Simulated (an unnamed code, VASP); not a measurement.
# RbH2: VASP beside the unnamed code

INCAR

```
SYSTEM = RbH2
PREC = Accurate ; ENCUT = 910
EDIFF = 1E-7 ; ISMEAR = 0
SIGMA = 0.1 ; LREAL = .False.
LASPH = .True. ; NELM = 120
ALGO = Normal ; ISIF = 3
LWAVE = .False. ; LCHARG = .False.
GGA = PE ; IBRION = 2
NSW = 90 ; EDIFFG = -0.04
GGA_COMPAT = .False. ; NELMIN = 4
```

The input KPOINTS:

```
regular mesh
0
Gamma
  6 6 6
  0 0 0
```

File POSCAR:

```
RbH2
1.0
    1.7389251992      1.0039689319      5.2519989411
   -1.7389251992      1.0039689319      5.2519989411
    0.0000000000     -2.0079378637      5.2519989411
Rb H
1 2
Direct
    0.0000000000      0.0000000000      0.0000000000
    0.7500000000      0.7500000000      0.7500000000
    0.2500000000      0.2500000000      0.2500000000
```

Input for the unnamed code:

```yaml
crystal:
  lattice:
    - [1.7389251992, 1.0039689319, 5.2519989411]
    - [-1.7389251992, 1.0039689319, 5.2519989411]
    - [0.0, -2.0079378637, 5.2519989411]
  atoms:
    - { symbol: Rb, position: [0.0, 0.0, 0.0] }
    - { symbol: H, position: [0.75, 0.75, 0.75] }
    - { symbol: H, position: [0.25, 0.25, 0.25] }
basis:
  ecutwfc: 420
kpoints:
  mp_grid: { grid: [6, 6, 6] }
hamiltonian:
  xc: pbe
scf:
  occupations: { method: gaussian, width: 0.1 }
  lower_state_search: "off"
output:
  forces: true
  stress: true
  eigenvalues: true
relax:
  adjacent_minimum: "off"
  f_tol: 0.04
  max_steps: 70
  cell: { stress_tol: 0.4 }
```

Alike in both runs: task relaxation of cell and atoms; functional PBE; k mesh 6 × 6 × 6; occupations gaussian, width 0.1 eV; no spin polarisation.

|  | VASP | unnamed code |
| --- | --- | --- |
| version | VASP 6.6.1 | unnamed code |
| potentials or method | VASP PAW PBE potentials, release 64 (Rb_sv, H_h), cutoff 910 eV | scalar-relativistic, plane waves, PAW |
| valence electrons in the cell | 11 | 11 |

|  | VASP | unnamed code | unnamed code less VASP |
| --- | --- | --- | --- |
| gap on the k mesh at the Fermi level, each at its own relaxed structure (eV) | none | none | - |
| relaxed volume (Å³/atom) | 21.20 | 20.71 | -0.492 |
| relaxed cell length with the largest relative difference (Å) | 5.045 | 5.051 | +0.0066 |

A gap of «none» marks a metal or a gap that the smearing closes.

Noted on VASP's run: the volume moved by over 15 %.

Run times:

- unnamed code: 23 s of wall time on 1 thread of an Intel Xeon Platinum 8259CL (Skylake/Cascade Lake), started by `dft run input.yaml --threads 1 --pin off --max-ram 2560MiB --backend cpu --events-out ev --progress --plain --runs-dir out`.

Each time is that of a single run on a host shared with other jobs, which can slow it. The unnamed code's time covers its whole relaxation, of 11 steps. The unnamed code was a development build. These times show the scale of the cost.
